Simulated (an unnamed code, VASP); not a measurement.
**One calculation of NaI, two programs**

File INCAR:

```
SYSTEM = NaI
  PREC = Accurate
  ENCUT = 520
  EDIFF = 1E-6
  ISMEAR = -1
  SIGMA = 0.02
  LREAL = .FALSE.
  LASPH = .TRUE.
  NELM = 60
  ALGO = Normal
  ISIF = 2
  LWAVE = .FALSE.
  LCHARG = .FALSE.
  GGA = PE
  NBANDS = 22
```

Contents of KPOINTS:

```
Automatic mesh
0
G
  6 6 4
  0 0 0
```

POSCAR

```
NaI
1.0
    5.1456666613      0.0000000000      0.0000000000
   -2.5728333307      4.4562780481      0.0000000000
    0.0000000000      0.0000000000      6.6206282234
Na I
2 2
Direct
    0.3333333333      0.6666666667     -0.0625515885
    0.6666666667      0.3333333333      0.4374484115
    0.3333333333      0.6666666667      0.4375515885
    0.6666666667      0.3333333333      0.9375515885
```

Input for the unnamed code:

```yaml
crystal:
  lattice:
    - [5.1456666613, 0.0, 0.0]
    - [-2.5728333307, 4.4562780481, 0.0]
    - [0.0, 0.0, 6.6206282234]
  atoms:
    - { symbol: Na, position: [0.3333333333, 0.6666666667, -0.0625515885] }
    - { symbol: Na, position: [0.6666666667, 0.3333333333, 0.4374484115] }
    - { symbol: I, position: [0.3333333333, 0.6666666667, 0.4375515885] }
    - { symbol: I, position: [0.6666666667, 0.3333333333, 0.9375515885] }
kpoints:
  mp_grid: { grid: [6, 6, 4] }
  band_path:
    path:
      - [0.0, 0.0, 0.0]
      - [0.5, 0.0, 0.0]
      - [0.3333333333, 0.3333333333, 0.0]
      - [0.0, 0.0, 0.5]
      - [0.5, 0.0, 0.5]
      - [0.3333333333, 0.3333333333, 0.5]
    npoints: 1
hamiltonian:
  xc: pbe
scf:
  occupations: { method: fermi_dirac, width: 0.02 }
  n_extra_bands: 5
output:
  forces: true
  stress: true
  eigenvalues: true
```

Change from the starting cell: epitaxial_xy strain -5.0%.

Alike in both runs: task single point; functional PBE; k mesh 6 × 6 × 4; occupations fermi-dirac, width 0.02 eV; no spin polarisation.

|  | VASP | unnamed code |
| --- | --- | --- |
| version | VASP 6.6.1 | unnamed code |
| potentials or method | VASP PAW PBE potentials, release 64 (Na_pv, I) | plane waves, PAW |
| plane-wave cutoff (eV) | 520 | 420 |
| valence electrons in the cell | 28 | 52 |

```csv
,VASP,unnamed code,unnamed code less VASP
gap on the k mesh at the Fermi level (eV),3.61,3.61,+0.003
pressure (GPa),1.8,1.8,-0.02
"traceless stress, the component that is largest in VASP (GPa)",-1.27,-1.26,+0.011
```

With one functional, cell and mesh, what is left measures potentials, basis and numerics. VASP's potentials hold 28 valence electrons a cell and the unnamed code's 52, so a difference there can come from the potentials and not from the codes.

Neither program's run includes spin-orbit coupling.

Run times:

- unnamed code: 6.2 s of wall time on 4 threads of an AMD EPYC (Zen 3), started by `dft run input.yaml --threads 4 --pin off --max-ram 4608MiB --backend cpu --events-out ev --progress --plain --runs-dir out`.

Each run was timed once on a shared host, so it is rough. A run may also have computed things that aren't shown. The unnamed code was a development build. These times show the scale of the cost.
